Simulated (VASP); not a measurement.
# Cu2O (Pn-3m) in VASP: further runs, part 2 of 2

VASP 6.6.1.

## (3) Single point, r2SCAN+D4

This run uses another cell than the first one, of 12.11 Å³/atom.

POSCAR reads:

```
Cu2O
1.0
    4.1730368231      0.0000000000      0.0000000000
    0.0000000000      4.1730368231      0.0000000000
    0.0000000000      0.0000000000      4.1730368231
Cu O
4 2
Direct
    0.7500000000      0.2500000000      0.7500000000
    0.7500000000      0.7500000000      0.2500000000
    0.2500000000      0.7500000000      0.7500000000
    0.2500000000      0.2500000000      0.2500000000
    0.5000000000      0.5000000000      0.5000000000
    0.0000000000      0.0000000000      0.0000000000
```

INCAR.step1 reads:

```
ALGO = Normal ; EDIFF = 1E-5
ENCUT = 900 ; GGA = PE
GGA_COMPAT = False ; ISMEAR = -1
LASPH = True ; LCHARG = False
LREAL = False ; LWAVE = True
NBANDS = 53 ; NELM = 120
PREC = Accurate ; SIGMA = 0.05
```

INCAR.step2 reads:

```
ALGO = Normal ; EDIFF = 1E-6
ENCUT = 900 ; GGA_COMPAT = False
ISIF = 2 ; ISMEAR = -1
ISTART = 1 ; IVDW = 13
LASPH = True ; LCHARG = False
LMIXTAU = True ; LREAL = False
LWAVE = False ; METAGGA = R2SCAN
NBANDS = 53 ; NELM = 120
PREC = Accurate ; SIGMA = 0.05
VDW_A1 = 0.51559235 ; VDW_A2 = 5.77342911
VDW_S6 = 1.0 ; VDW_S8 = 0.6018749
```

KPOINTS reads:

```
k-points
0
Gamma
  6 6 6
```

Potentials or basis: VASP PAW PBE potentials, release 64 (Cu_sv_GW, O).

Command:

```sh
> cat potpaw_PBE.64/Cu_sv_GW/POTCAR potpaw_PBE.64/O/POTCAR > POTCAR
> cp INCAR.step1 INCAR
> mpirun -np 1 vasp_std > vasp.out
> cp INCAR.step2 INCAR
> mpirun -np 1 vasp_std > vasp.out
```

OUTCAR:

```text
EDIFF = 1E-6
   ENCUT = 900
   ISIF = 2
   ISMEAR = -1
   ISTART = 1
   IVDW = 13
   LASPH = True
   LREAL = False
   METAGGA = R2SCAN
   NELM = 120
   PREC = Accurate

 ion  position               nearest neighbor table
   1  0.750  0.250  0.750-   5 1.81   6 1.81
   2  0.750  0.750  0.250-   5 1.81   6 1.81
   3  0.250  0.750  0.750-   5 1.81   6 1.81
   4  0.250  0.250  0.250-   5 1.81   6 1.81
   5  0.500  0.500  0.500-   1 1.81   2 1.81   3 1.81   4 1.81
   6  0.000  0.000  0.000-   1 1.81   2 1.81   3 1.81   4 1.81

  LATTYP: Found a simple cubic cell.
 ALAT       =     4.1730368231

  Lattice vectors:

 A1 = (   4.1730368231,   0.0000000000,   0.0000000000)
 A2 = (   0.0000000000,   4.1730368231,   0.0000000000)
 A3 = (   0.0000000000,   0.0000000000,   4.1730368231)

Analysis of symmetry for initial positions (statically):
=====================================================================
 Subroutine PRICEL returns:
 Original cell was already a primitive cell.

 Routine SETGRP: Setting up the symmetry group for a
 simple cubic supercell.

[... 175 lines left out ...]
 fundamental gap:      0.9244978877
 Fermi energy:         5.8231528816

 k-point     1 :       0.0000    0.0000    0.0000
  band No.  band energies     occupation
      1    -110.7901      2.00000
      2    -110.7879      2.00000
      3    -110.7879      2.00000
      4    -110.7879      2.00000
      5     -66.7934      2.00000
      6     -66.7739      2.00000
[... 1109 lines left out ...]
     52      14.2103      0.00000
     53      20.2219      0.00000

------------------------ aborting loop because EDIFF is reached ----------------------------------------

  DFT-D4 for vdW energy calculation

  Edisp (eV):   -0.77986

  FORCE on cell =-STRESS in cart. coord.  units (eV):
  Direction    XX          YY          ZZ          XY          YZ          ZX
  --------------------------------------------------------------------------------------
  -------------------------------------------------------------------------------------
  Total       2.62326     2.62326     2.62326     0.00000     0.00000     0.00000
  in kB      57.83569    57.83569    57.83569     0.00000     0.00000     0.00000
  external pressure =       57.84 kB  Pullay stress =        0.00 kB

 VOLUME and BASIS-vectors are now :
 -----------------------------------------------------------------------------
  energy-cutoff  :      900.00
  volume of cell :       72.67
      direct lattice vectors                 reciprocal lattice vectors
     4.173036823  0.000000000  0.000000000     0.239633639  0.000000000  0.000000000
     0.000000000  4.173036823  0.000000000     0.000000000  0.239633639  0.000000000
     0.000000000  0.000000000  4.173036823     0.000000000  0.000000000  0.239633639

 POSITION                                       TOTAL-FORCE (eV/Angst)
 -----------------------------------------------------------------------------------
      3.12978      1.04326      3.12978         0.000000      0.000000      0.000000
      3.12978      3.12978      1.04326        -0.000000     -0.000000     -0.000000
      1.04326      3.12978      3.12978        -0.000000      0.000000      0.000000
      1.04326      1.04326      1.04326        -0.000000      0.000000     -0.000000
      2.08652      2.08652      2.08652         0.000000     -0.000000     -0.000000
      0.00000      0.00000      0.00000         0.000000     -0.000000     -0.000000
 -----------------------------------------------------------------------------------
    total drift:                                0.000000      0.000000     -0.000000

  FREE ENERGIE OF THE ION-ELECTRON SYSTEM (eV)
  ---------------------------------------------------
  free  energy   TOTEN  =       -59.2712675089 eV

  energy  without entropy=      -59.2712649384  energy(sigma->0) =      -59.27126622
```

OSZICAR.step1:

```text
N       E                     dE             d eps       ncg     rms          rms(c)
DAV:   1     0.304168628883E+04    0.30417E+04   -0.64113E+04  2940   0.729E+03
DAV:   2     0.642151226858E+03   -0.23995E+04   -0.23246E+04  2678   0.159E+03
DAV:   3     0.396959210383E+02   -0.60246E+03   -0.57146E+03  3984   0.116E+03
DAV:   4    -0.269872193748E+02   -0.66683E+02   -0.62861E+02  4119   0.472E+02
DAV:   5    -0.330716078313E+02   -0.60844E+01   -0.59329E+01  4128   0.153E+02    0.187E+01
DAV:   6    -0.310259911883E+02    0.20456E+01   -0.60321E+01  3608   0.295E+02    0.148E+01
DAV:   7    -0.272404076950E+02    0.37856E+01   -0.19875E+01  3408   0.217E+02    0.470E+00
DAV:   8    -0.273406304346E+02   -0.10022E+00   -0.15301E+00  3984   0.213E+01    0.260E+00
DAV:   9    -0.273252430639E+02    0.15387E-01   -0.83744E-02  3768   0.754E+00    0.387E-01
DAV:  10    -0.273241482038E+02    0.10949E-02   -0.15895E-02  3520   0.326E+00    0.236E-01
DAV:  11    -0.273238628832E+02    0.28532E-03   -0.39497E-03  4008   0.166E+00    0.760E-02
DAV:  12    -0.273238096352E+02    0.53248E-04   -0.92133E-04  3472   0.713E-01    0.520E-02
DAV:  13    -0.273237854194E+02    0.24216E-04   -0.88330E-05  2632   0.382E-01    0.141E-02
DAV:  14    -0.273237852637E+02    0.15567E-06   -0.12495E-05  1504   0.161E-01
   1 F= -.27323785E+02 E0= -.27323775E+02  d E =-.212292E-04
```

Wall time 15 min (1 thread of Intel Xeon Platinum 8488C (Sapphire Rapids), shared host); peak memory 0.38 GiB.

Results:

```yaml
Free_energy: -59.2713 eV
Pressure: 5.8 GPa
Band_gap_on_the_k_mesh: 0.92 eV
Dispersion_energy_per_atom: -0.130 eV
```

Caveat: the cell stands under pressure; the PAW data sets were made with another functional, which shifts forces and pressure a little. r2SCAN opens gaps a little over a GGA but as a rule still falls short of measured ones.

## (4) Single point, LDA+U

This run uses another cell than the first one, of 12.50 Å³/atom.

INCAR reads:

```
SYSTEM = Cu2O
ALGO = Normal ; EDIFF = 1E-6
ENCUT = 820 ; GGA = CA
GGA_COMPAT = .False. ; ISIF = 2
ISMEAR = -1 ; LASPH = .True.
LCHARG = .False. ; LDAU = .True.
LDAUJ = 0 0 ; LDAUL = 2 -1
LDAUPRINT = 1 ; LDAUTYPE = 2
LDAUU = 7 0 ; LMAXMIX = 4
LREAL = .False. ; LWAVE = .False.
NBANDS = 53 ; NELM = 200
PREC = Accurate ; SIGMA = 0.05
```

KPOINTS reads:

```
k-points
0
Gamma
  6 6 6
  0 0 0
```

Changes to POSCAR since step 3:

```diff
@@ -2,5 +2,5 @@
 1.0
-    4.1730368231      0.0000000000      0.0000000000
-    0.0000000000      4.1730368231      0.0000000000
-    0.0000000000      0.0000000000      4.1730368231
+    4.2167182949      0.0000000000      0.0000000000
+    0.0000000000      4.2167182949      0.0000000000
+    0.0000000000      0.0000000000      4.2167182949
 Cu O
```

Potentials or basis: VASP PAW LDA potentials, release 64 (Cu_sv_GW, O).

Command:

```sh
> cat potpaw_LDA.64/Cu_sv_GW/POTCAR potpaw_LDA.64/O/POTCAR > POTCAR
> mpirun -np 1 vasp_std > vasp.out
```

Run time: 2 min. Hardware: 1 thread of Intel Xeon Platinum 8559C (Emerald Rapids), shared host; peak memory 0.28 GiB.

The run converged. Its results:

```yaml
Free_energy: -21.5685 eV
Pressure: -5.1 GPa
Band_gap_on_the_k_mesh: 0.92 eV
```

Levels at points of the mesh, in eV from the valence-band top:
```csv
k point,band 41,band 42,band 43,band 44,band 45,band 46,band 47,band 48
"(0.00, 0.00, 0.00)",-2.51,0.00,0.00,0.00,0.92,1.95,1.95,8.79
"(0.50, 0.00, 0.00)",-1.69,-1.69,-0.29,-0.29,2.86,2.86,4.88,4.88
"(0.50, 0.50, 0.00)",-1.70,-1.70,-0.64,-0.64,2.49,2.49,4.53,4.53
"(0.50, 0.50, 0.50)",-1.09,-0.75,-0.75,-0.75,3.20,3.20,3.20,5.57
```

Eigenvalues of the final occupation matrices:
| site | spin | trace | eigenvalues |
| --- | --- | --- | --- |
| site 1 d | 1 | 4.58 | 0.83 0.93 0.93 0.95 0.95 |
| site 1 d | 2 | 4.58 | 0.83 0.93 0.93 0.95 0.95 |
| site 2 d | 1 | 4.58 | 0.83 0.93 0.93 0.95 0.95 |
| site 2 d | 2 | 4.58 | 0.83 0.93 0.93 0.95 0.95 |
| site 3 d | 1 | 4.58 | 0.83 0.93 0.93 0.95 0.95 |
| site 3 d | 2 | 4.58 | 0.83 0.93 0.93 0.95 0.95 |
| site 4 d | 1 | 4.58 | 0.83 0.93 0.93 0.95 0.95 |
| site 4 d | 2 | 4.58 | 0.83 0.93 0.93 0.95 0.95 |

Caveat: the cell stands under tension. A k mesh can miss the band edges.

## (5) Overview

| level | potentials or basis | U | cell | cutoff (eV) | gap on the mesh (eV) | pressure (GPa) |
| --- | --- | --- | --- | --- | --- | --- |
| r2SCAN+rVV10 | VASP PAW PBE potentials, release 64 (Cu, O) | - | a = 4.344 Å, 6 atoms | 660 | 0.63 | -8.0 |
| r2SCAN+D4 | VASP PAW PBE potentials, release 64 (Cu_sv_GW, O) | - | a = 4.173 Å, 6 atoms | 900 | 0.92 | 5.8 |
| LDA+U | VASP PAW LDA potentials, release 64 (Cu_sv_GW, O) | Cu d U = 7.0 eV | a = 4.217 Å, 6 atoms | 820 | 0.92 | -5.1 |

Alike in all rows: task single point; no spin polarisation; k mesh 6 × 6 × 6; smearing fermi-dirac 0.05 eV.

Caveats: the cell stands under tension (at least some runs); the PAW data sets were made with another functional, which shifts forces and pressure a little (at least some runs); semilocal functionals underestimate gaps, and a narrow one can read as zero (at least some runs); the cell stands under pressure (at least some runs).

Total energies depend on the potentials used, so only differences within one code and one set of settings carry meaning.
